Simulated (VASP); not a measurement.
SiGe: single point with LDA

SiGe:

```xyz
4
Lattice="1.9620 1.1328 6.4003 -1.9620 1.1328 6.4003 0.0000 -2.2655 6.4003" Properties=species:S:1:pos:R:3 pbc="T T T"
Si    0.0000    0.0000    8.4260
Si    0.0000    0.0000   10.7750
Ge    0.0000    0.0000   17.9716
Ge    0.0000    0.0000    1.2294
```

```json
{"Program": "VASP 6.6.1", "Task": "single point", "Functional": "LDA", "Potentials or basis": "VASP PAW LDA potentials, release 64 (Si, Ge_d)", "Cutoff": "500 eV", "k mesh": "4 × 4 × 4", "Occupations": "gaussian, width 0.01 eV", "Spin": "no spin polarisation", "Dipole correction": "no", "Further INCAR settings": "ALGO = Normal; EDIFF = 1e-06; NBANDS = 26"}
```

```
Pressure               : -1.9 GPa
Largest force          : 0.036 eV/Å
Band gap on the k mesh : 0.30 eV (least direct gap 0.82 eV)
```

Forces on the atoms (eV/Å):
```
Si   0.000  0.000 -0.011
Si   0.000  0.000  0.011
Ge   0.000  0.000 -0.036
Ge   0.000  0.000  0.036
```

Stress tensor (GPa, compression positive):
```
-1.38  0.00  0.00
 0.00 -1.38  0.00
 0.00  0.00 -2.98
```

Levels at points of the mesh, in eV from the valence-band top:
| k point | band 15 | band 16 | band 17 | band 18 | band 19 | band 20 | band 21 | band 22 |
| --- | --- | --- | --- | --- | --- | --- | --- | --- |
| (0.00, 0.00, 0.00) | -1.30 | -0.06 | 0.00 | 0.00 | 0.82 | 1.50 | 2.50 | 2.50 |
| (0.50, 0.00, 0.00) | -3.67 | -3.61 | -2.34 | -2.27 | 1.38 | 1.44 | 4.36 | 4.42 |
| (0.50, 0.50, 0.00) | -2.97 | -2.96 | -1.30 | -1.29 | 0.30 | 0.67 | 1.16 | 3.49 |
| (0.50, 0.50, 0.50) | -0.83 | -0.83 | -0.82 | -0.82 | 1.21 | 1.29 | 3.44 | 3.44 |

Wall time 53 s on 1 thread of Intel Xeon 8481C, with other jobs on the host, peak memory 0.26 GiB.

Caveat: the k points lie up to 0.47 Å⁻¹ apart; semilocal functionals underestimate gaps, and a narrow one can read as zero. A k mesh can miss the band edges.
